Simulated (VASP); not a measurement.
# Fe (Im-3m) in VASP: relaxation of cell and atoms with PBE

Aim: the relaxation of cell and atoms of Fe with PBE.

All numbers are computed with VASP 6.6.1; they aren't measurements. Logs are shortened: lines on timing, memory, paths and dates and some standing lists are left out, and cuts for length are marked.

## 1. The cell of the first run

Symmetry: Im-3m, No. 229, cubic system. Conventional cell: a = 2.820 Å, b = 2.820 Å, c = 2.820 Å, α = 90.00°, β = 90.00°, γ = 90.00°. Fe (site symmetry m-3m) has 14 Fe at 2.44 to 2.82 Å within 3.2 Å.

## 2. Relaxation of cell and atoms, PBE, collinear spin, ferromagnetic start

Input file INCAR:

```
PREC = Accurate
ENCUT = 600
EDIFF = 1E-6
ISMEAR = 0
SIGMA = 0.1
LREAL = F
LASPH = T
NELM = 150
ALGO = Fast
ISIF = 3
LWAVE = F
LCHARG = F
ISPIN = 2
MAGMOM = 2.26
LORBIT = 11
LMAXMIX = 4
GGA = PE
IBRION = 2
NSW = 80
EDIFFG = -0.01
```

Input file KPOINTS:

```
regular mesh
0
Gamma
  20 20 20
```

Input file POSCAR:

```
Fe
1.0
   -1.4100753516      1.4100738582      1.4101462064
    1.4100753516     -1.4100738582      1.4101462064
    1.4100753516      1.4100738582     -1.4101462064
Fe
1
Direct
    0.5000000000      0.5000000000      0.0000000000
```

Potentials or basis: VASP PAW PBE potentials, release 64 (Fe).

Started as:

```sh
> cat potpaw_PBE.64/Fe/POTCAR > POTCAR
> mpirun -np 1 vasp_std > vasp.out
```

OUTCAR:

```text
PREC = Accurate
   ENCUT = 600
   EDIFF = 1E-6
   ISMEAR = 0
   LREAL = F
   LASPH = T
   NELM = 150
   ISIF = 3
   ISPIN = 2
   LORBIT = 11
   GGA = PE
   IBRION = 2
   NSW = 80
   EDIFFG = -0.01

 ion  position               nearest neighbor table
   1  0.500  0.500  0.000-

  LATTYP: Found a body centered tetragonal cell.
 ALAT       =     2.8201507032
 C/A-ratio  =     1.0000502489

  Lattice vectors:

 A1 = (  -1.4100753516,   1.4100738582,   1.4101462064)
 A2 = (   1.4100753516,  -1.4100738582,   1.4101462064)
 A3 = (   1.4100753516,   1.4100738582,  -1.4101462064)

Analysis of symmetry for initial positions (statically):
=====================================================================
 Subroutine PRICEL returns:
 Original cell was already a primitive cell.

 Routine SETGRP: Setting up the symmetry group for a
 body centered tetragonal supercell.

 Subroutine GETGRP returns: Found 16 space group operations
 (whereof 16 operations were pure point group operations)
 out of a pool of 16 trial point group operations.

The static configuration has the point symmetry D_4h.

Analysis of symmetry for dynamics (positions and initial velocities):
=====================================================================
 Subroutine PRICEL returns:
 Original cell was already a primitive cell.

 Routine SETGRP: Setting up the symmetry group for a
 body centered tetragonal supercell.

 Subroutine GETGRP returns: Found 16 space group operations
 (whereof 16 operations were pure point group operations)
 out of a pool of 16 trial point group operations.

The dynamic configuration has the point symmetry D_4h.

Analysis of structural, dynamic, and magnetic symmetry:
=====================================================================
 Subroutine PRICEL returns:
 Original cell was already a primitive cell.

 Routine SETGRP: Setting up the symmetry group for a
 body centered tetragonal supercell.

 Subroutine GETGRP returns: Found 16 space group operations
 (whereof 16 operations were pure point group operations)
 out of a pool of 16 trial point group operations.

The overall configuration has the point symmetry D_4h.

 Subroutine INISYM returns: Found 16 space group operations
 (whereof 16 operations are pure point group operations),
 and found     1 'primitive' translations

----------------------------------------------------------------------------------------

                                     Primitive cell

  volume of cell :      11.2152

  direct lattice vectors                    reciprocal lattice vectors
    -1.410075352  1.410073858  1.410146206     0.000000000  0.354591355  0.354573163
     1.410075352 -1.410073858  1.410146206     0.354590979  0.000000000  0.354573163
     1.410075352  1.410073858 -1.410146206     0.354590979  0.354591355  0.000000000

  length of vectors
     2.442362198  2.442362198  2.442362198     0.501455039  0.501454774  0.501467638

  position of ions in fractional coordinates (direct lattice)
     0.500000000  0.500000000  0.000000000

  ion indices of the primitive-cell ions
   primitive index   ion index
                 1           1

----------------------------------------------------------------------------------------

 KPOINTS: regular mesh

Automatic generation of k-mesh.
 Grid dimensions read from file:
 generate k-points for:   20   20   20

 Generating k-lattice:

  Cartesian coordinates                     Fractional coordinates (reciprocal lattice)
     0.000000000  0.017729568  0.017728658     0.050000000  0.000000000 -0.000000000
     0.017729549  0.000000000  0.017728658     0.000000000  0.050000000 -0.000000000
     0.017729549  0.017729568  0.000000000     0.000000000  0.000000000  0.050000000

  Length of vectors
     0.025072752  0.025072739  0.025073382

  Shift w.r.t. Gamma in fractional coordinates (k-lattice)
     0.000000000  0.000000000  0.000000000

 Subroutine IBZKPT returns following result:
 ===========================================

 Found    641 irreducible k-points:

 Following reciprocal coordinates:
            Coordinates               Weight
  0.000000  0.000000  0.000000      1.000000
  0.050000  0.000000 -0.000000      8.000000
  0.100000  0.000000  0.000000      8.000000
  0.150000  0.000000  0.000000      8.000000
  0.200000  0.000000  0.000000      8.000000
  0.250000  0.000000 -0.000000      8.000000
[... 16 lines left out ...]
 -0.400000  0.050000  0.000000     16.000000
 -0.350000  0.050000  0.000000     16.000000
 [... further k-points ...]
   k-points           NKPTS =    641   k-points in BZ     NKDIM =    641   number of bands    NBANDS=      9
   number of dos      NEDOS =    301   number of ions     NIONS =      1
   total plane-waves  NPLWV =   8000
   dimension x,y,z NGX =    20 NGY =   20 NGZ =   20
   dimension x,y,z NGXF=    40 NGYF=   40 NGZF=   40
   ions per type =               1
   NGX,Y,Z   is equivalent  to a cutoff of  13.61, 13.61, 13.61 a.u.
   NGXF,Y,Z  is equivalent  to a cutoff of  27.23, 27.23, 27.23 a.u.
 SYSTEM =  unknown system
   PREC   = accura    normal or accurate (medium, high low for compatibility)
   ISTART =      0    job   : 0-new  1-cont  2-samecut
   ICHARG =      2    charge: 1-file 2-atom 10-const
   ISPIN  =      2    spin polarized calculation?
   LNONCOLLINEAR =      F non collinear calculations
   LSORBIT =      F    spin-orbit coupling
   LASPH  =      T    aspherical Exc in radial PAW
   ENCUT  =  600.0 eV  44.10 Ry    6.64 a.u.   4.88  4.88  4.88*2*pi/ulx,y,z
   NELM   =    150;   NELMIN=  2; NELMDL= -5     # of ELM steps
   EDIFF  = 0.1E-05   stopping-criterion for ELM
   LREAL  =      F    real-space projection
   EDIFFG = -.1E-01   stopping-criterion for IOM
   NSW    =     80    number of steps for IOM
   IBRION =      2    ionic relax: 0-MD 1-quasi-New 2-CG
   NFREE  =      1    steps in history (QN), initial steepest desc. (CG)
   ISIF   =      3    stress and relaxation
   ISYM   =      2    0-nonsym 1-usesym 2-fastsym
   POTIM  = 0.5000    time-step for ionic-motion
   TEBEG  =    0.0;   TEEND  =   0.0 temperature during run
   PSTRESS=    0.0 pullay stress
   NELECT =       8.0000    total number of electrons
   NUPDOWN=      -1.0000    fix difference up-down
   EMIN   =  10.00;   EMAX   =-10.00  energy-range for DOS
   EFERMI =   0.00;   METHOD = LEGACY
   ISMEAR =     0;   SIGMA  =   0.10  broadening in eV -4-tet -1-fermi 0-gaus
   EFERMI_NEDOS =   21; number of points for ismear=-14 and -15
   IALGO  =     68    algorithm
   IMIX   =      4    mixing-type and parameters
     AMIX     =   0.40;   BMIX     =  1.00
     AMIX_MAG =   1.60;   BMIX_MAG =  1.00
  volume/ion in A,a.u.               =      11.22        75.68
  Fermi-wavevector in a.u.,A,eV,Ry     =   1.462745  2.764188 29.111351  2.139624
  Thomas-Fermi vector in A             =   2.578922
   LORBIT       =     11    0 simple, 1 ext, 2 COOP (PROOUT), +10 PAW based schemes
   GGA     = PE    functional components
   LHFCALC =     F    Hartree Fock is set to
   AEXX    =    0.0000 exact exchange contribution
   IVDW    =     0    specifies the selected vdW correction
   LEPSILON=     F    determine dielectric tensor
   LRPA    =     F    only Hartree local field effects (RPA)
 conjugate gradient relaxation of ions
 spin polarized calculation
 RMM-DIIS sequential band-by-band and
 Gauss-broadening in eV      SIGMA  =   0.10
  energy-cutoff  :      600.00
  volume of cell :       11.22
 maximum number of plane-waves:       386
   NGX =  9   NGY =  9   NGZ =  9

--------------------------------------- Ionic step        1  -------------------------------------------

 number of electron       8.0000007 magnetization       2.1647646

 Free energy of the ion-electron system (eV)
  ---------------------------------------------------
  ext. energy  EPLUGINS =         0.00000000
  ---------------------------------------------------
  free energy    TOTEN  =        -8.24376922 eV

  energy without entropy =       -8.23841327  energy(sigma->0) =       -8.24109125

------------------------ aborting loop because EDIFF is reached ----------------------------------------

  FORCE on cell =-STRESS in cart. coord.  units (eV):
  Direction    XX          YY          ZZ          XY          YZ          ZX
  --------------------------------------------------------------------------------------
  -------------------------------------------------------------------------------------
  Total        0.1743195      0.1743192      0.1736964      0.0000000      0.0000000      0.0000000
  in kB       24.9028070     24.9027543     24.8137827      0.0000000      0.0000000      0.0000000
  external PRESSURE =      24.8731147 kB  Pullay stress =       0.0000000 kB
[... 55 lines left out ...]
  energy  without entropy=       -8.2385872947  energy(sigma->0) =       -8.24111596

--------------------------------------- Ionic step        3  -------------------------------------------

 number of electron       8.0000006 magnetization       2.1940220

 Free energy of the ion-electron system (eV)
  ---------------------------------------------------
  ext. energy  EPLUGINS =         0.00000000
  ---------------------------------------------------
  free energy    TOTEN  =        -8.24468492 eV

  energy without entropy =       -8.23934757  energy(sigma->0) =       -8.24201624

 E-fermi :   5.8358     XC(G=0): -13.1258

 val. band max:        5.8356983778   @ k =  -0.4500  -0.4500   0.3000
 cond. band min:       5.8390189030   @ k =  -0.2500  -0.4000   0.1500
 fundamental gap:      0.0033205251
 Fermi energy:         5.8357995533

 spin component 1

 k-point     1 :       0.0000    0.0000    0.0000
  band No.  band energies     occupation
      1      -2.6027      1.00000
      2       3.5285      1.00000
      3       3.5285      1.00000
      4       3.5288      1.00000
      5       4.7420      1.00000
      6       4.7422      1.00000
      7      30.8760      0.00000
      8      30.8769      0.00000
      9      30.8769      0.00000
[... 265 lines left out ...]
 k-point    24 :      -0.3500    0.0500    0.0000
  band No.  band energies     occupation
      1       0.6117      1.00000
      2       2.7313      1.00000
      3       3.6577      1.00000
      4       4.6849      1.00000
      5       4.9045      1.00000
      6       5.5081      1.00000
      7      18.2992      0.00000
      8      25.1504      0.00000
      9      27.5421      0.00000

 [... further k-points ...]

 spin component 2

 k-point     1 :       0.0000    0.0000    0.0000
  band No.  band energies     occupation
      1      -2.4345      1.00000
      2       5.4413      1.00000
      3       5.4413      1.00000
      4       5.4414      1.00000
      5       7.4987      0.00000
      6       7.4989      0.00000
      7      30.6248      0.00000
      8      30.6257      0.00000
      9      30.6257      0.00000
[... 304 lines left out ...]
  FREE ENERGIE OF THE ION-ELECTRON SYSTEM (eV)
  ---------------------------------------------------
  free  energy   TOTEN  =        -8.2446849192 eV

  energy  without entropy=       -8.2393475667  energy(sigma->0) =       -8.24201624

 reached required accuracy - stopping structural energy minimisation

 total charge

# of ion       s       p       d       tot
------------------------------------------
    1        0.488   0.543   6.240   7.271

 magnetization (x)

# of ion       s       p       d       tot
------------------------------------------
    1       -0.013  -0.056   2.260   2.191
```

Wall time 4.8 min (1 thread of Intel Xeon Platinum 8259CL at 2.50GHz (Skylake/Cascade Lake), shared host); peak memory 0.26 GiB.

What came out:

```yaml
Free_energy: -8.2447 eV
Relaxed_volume: 11.34 Å³/atom
Relaxed_cell: a = 2.452 Å, b = 2.452 Å, c = 2.452 Å, α = 109.47°, β = 109.47°, γ = 109.47°
Space_group_after_relaxing_to_0.1_Å: Im-3m (No. 229)
Energy_gained_by_relaxing: 0.9 meV/atom
Ionic_steps: 3
Pressure_after_relaxing: 0.1 GPa
Net_moment: 2.19 μB per cell
Site_moments: Fe +2.19 μB
Valence_electrons_inside_the_program's_atomic_spheres: Fe 7.27
```

The path:
| step | energy change (eV) | largest force (eV/Å) | pressure (GPa) | volume (Å³) |
| --- | --- | --- | --- | --- |
| 1 | 0.0000 | 0.0000 | 2.49 | 11.22 |
| 2 | 0.0001 | 0.0000 | -1.97 | 11.50 |
| 3 | -0.0009 | 0.0000 | 0.06 | 11.34 |

Final structure:
```
Fe
1.0
    -1.41543    1.41543    1.41548
     1.41543   -1.41543    1.41548
     1.41543    1.41543   -1.41548
Fe
1
Direct
  0.50000 0.50000 0.00000
```

Levels at points of the mesh, in eV from the Fermi level:
Spin up:
| k point | band 1 | band 2 | band 3 | band 4 | band 5 | band 6 | band 7 | band 8 | band 9 |
| --- | --- | --- | --- | --- | --- | --- | --- | --- | --- |
| (0.00, 0.00, 0.00) | -8.44 | -2.31 | -2.31 | -2.31 | -1.09 | -1.09 | 25.04 | 25.04 | 25.04 |
| (0.50, 0.00, 0.00) | -4.93 | -3.39 | -1.03 | -0.90 | 0.39 | 0.52 | 7.37 | 18.38 | 20.25 |
| (0.50, 0.50, 0.00) | -4.93 | -3.39 | -1.03 | -0.90 | 0.39 | 0.52 | 7.37 | 18.38 | 20.25 |
| (0.50, 0.50, 0.50) | -4.86 | -4.86 | 0.12 | 0.12 | 0.12 | 9.95 | 9.95 | 9.95 | 15.66 |
Spin down:
| k point | band 1 | band 2 | band 3 | band 4 | band 5 | band 6 | band 7 |
| --- | --- | --- | --- | --- | --- | --- | --- |
| (0.00, 0.00, 0.00) | -8.27 | -0.39 | -0.39 | -0.39 | 1.66 | 1.66 | 24.79 |
| (0.50, 0.00, 0.00) | -3.65 | -1.68 | 0.63 | 1.52 | 1.92 | 2.61 | 8.74 |
| (0.50, 0.50, 0.00) | -3.65 | -1.68 | 0.63 | 1.52 | 1.92 | 2.61 | 8.74 |
| (0.50, 0.50, 0.50) | -3.03 | -3.03 | 2.30 | 2.30 | 2.30 | 10.22 | 10.22 |
